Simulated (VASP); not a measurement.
Wanted: the native input for a VASP 6.6.1 run.

```yaml
Task: single point
Functional: PBEsol
Potentials_or_basis: VASP PAW PBE potentials, release 64 (Hf_pv, B)
Cutoff: 500 eV
k_mesh: 14 × 14 × 10
Occupations: fermi-dirac, width 0.05 eV
Spin: no spin polarisation
Dipole_correction: no
Further_INCAR_settings: ALGO = Normal; EDIFF = 1e-06; NBANDS = 15
```

The structure of HfB2 lies in POSCAR:

```
HfB2
1.0
    3.1281181577      0.0000000000      0.0000000000
   -1.5640590788      2.7090297906      0.0000000000
    0.0000000000      0.0000000000      3.4453628175
Hf B
1 2
Direct
    0.0000000000      0.0000000000      0.0000000000
    0.3333333333      0.6666666667      0.5000000000
    0.6666666667      0.3333333333      0.5000000000
```

The input as run:

INCAR

```
ALGO = Normal ; EDIFF = 1E-6
ENCUT = 500 ; GGA = PS
GGA_COMPAT = False ; ISIF = 2
ISMEAR = -1 ; LASPH = True
LCHARG = False ; LREAL = False
LWAVE = False ; NBANDS = 15
NELM = 120 ; PREC = Accurate
SIGMA = 0.05
```

KPOINTS

```
k-points
0
Gamma
  14 14 10
```

Potentials or basis: VASP PAW PBE potentials, release 64 (Hf_pv, B).

Run with:

```sh
$ cat potpaw_PBE.64/Hf_pv/POTCAR potpaw_PBE.64/B/POTCAR > POTCAR
$ mpirun -np 1 vasp_std > vasp.out
```

Results of the run:

| Property | Result |
| --- | --- |
| Pressure | -0.1 GPa |
| Band gap on the k mesh | zero (bands 8 and 9 overlap by 1.15 eV) |

Caveat: the PAW data sets were made with another functional, which shifts forces and pressure a little; spin-orbit coupling is left out, which moves the levels of the heavy elements.

Wall time 48 s on 1 thread of Intel(R) Xeon(R) Processor (Emerald Rapids), on a shared host, peak memory 0.19 GiB.
